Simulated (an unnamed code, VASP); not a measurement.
**Be4Se3 in VASP and in the unnamed code**

INCAR

```
PREC = Accurate
ENCUT = 600
EDIFF = 1E-7
ISMEAR = 0
SIGMA = 0.2
LREAL = F
LASPH = T
NELM = 100
ALGO = Normal
ISIF = 3
LWAVE = F
LCHARG = F
GGA = PE
IBRION = 2
NSW = 36
EDIFFG = -0.08
```

The input KPOINTS:

```
Automatic mesh
0
Gamma
  4 4 4
```

File POSCAR:

```
Be4Se3
1.0
    4.5156873200      0.0000000000      0.0000000000
    0.0000000000      4.5156873200      0.0000000000
    0.0000000000      0.0000000000      4.5156873200
Be Se
4 3
Direct
    0.5000000000      0.5000000000      0.5000000000
    0.5000000000      0.0000000000      0.0000000000
    0.0000000000      0.5000000000      0.0000000000
    0.0000000000      0.0000000000      0.5000000000
    0.5000000000      0.5000000000      0.0000000000
    0.0000000000      0.5000000000      0.5000000000
    0.5000000000      0.0000000000      0.5000000000
```

Input for the unnamed code:

```yaml
crystal:
  lattice:
    - [4.51568732, 0.0, 0.0]
    - [0.0, 4.51568732, 0.0]
    - [0.0, 0.0, 4.51568732]
  atoms:
    - { symbol: Be, position: [0.5, 0.5, 0.5] }
    - { symbol: Be, position: [0.5, 0.0, 0.0] }
    - { symbol: Be, position: [0.0, 0.5, 0.0] }
    - { symbol: Be, position: [0.0, 0.0, 0.5] }
    - { symbol: Se, position: [0.5, 0.5, 0.0] }
    - { symbol: Se, position: [0.0, 0.5, 0.5] }
    - { symbol: Se, position: [0.5, 0.0, 0.5] }
basis:
  ecutwfc: 420
kpoints:
  mp_grid: { grid: [4, 4, 4] }
hamiltonian:
  xc: pbe
scf:
  occupations: { method: gaussian, width: 0.2 }
  lower_state_search: "off"
output:
  forces: true
  stress: true
  eigenvalues: true
relax:
  adjacent_minimum: "off"
  f_tol: 0.08
  max_steps: 16
  cell: { stress_tol: 0.8 }
```

Change from the starting cell: species swapped into the W3N4 type (Pm-3m, No. 221).

Alike in both runs: task relaxation of cell and atoms; functional PBE; k mesh 4 × 4 × 4; occupations gaussian, width 0.2 eV; no spin polarisation.

|  | VASP | unnamed code |
| --- | --- | --- |
| version | VASP 6.6.1 | unnamed code |
| potentials or method | VASP PAW PBE potentials, release 64 (Be, Se), cutoff 600 eV | scalar-relativistic, plane waves, PAW |
| valence electrons in the cell | 26 | 56 |

The unnamed code gave:

| Item | Value |
| --- | --- |
| gap on the k mesh at the Fermi level, each at its own relaxed structure (eV) | none |
| relaxed volume (Å³/atom) | 15.35 |
| relaxed cell length with the largest relative difference (Å) | 4.754 |

Problem. Which values does VASP return?

Solution. gap on the k mesh at the Fermi level, each at its own relaxed structure (eV): none; relaxed volume (Å³/atom): 15.50; relaxed cell length with the largest relative difference (Å): 4.770.

A gap of «none» marks a metal or a gap that the smearing closes. VASP's potentials hold 26 valence electrons a cell and the unnamed code's 56, so a difference there can come from the potentials and not from the codes.

Noted on VASP's run: the volume moved by over 15 %.

How long it took:

- unnamed code: 10 s of wall time on 1 thread of an Intel Xeon Platinum 8259CL (Skylake/Cascade Lake), started by `dft run input.yaml --threads 1 --pin off --max-ram 2560MiB --backend cpu --events-out ev --progress --plain --runs-dir out`.

Each run was timed once on a host shared with other jobs, which can slow it. The unnamed code's time covers its whole relaxation, of 4 steps. The unnamed code was a development build. These times show the scale of the cost.
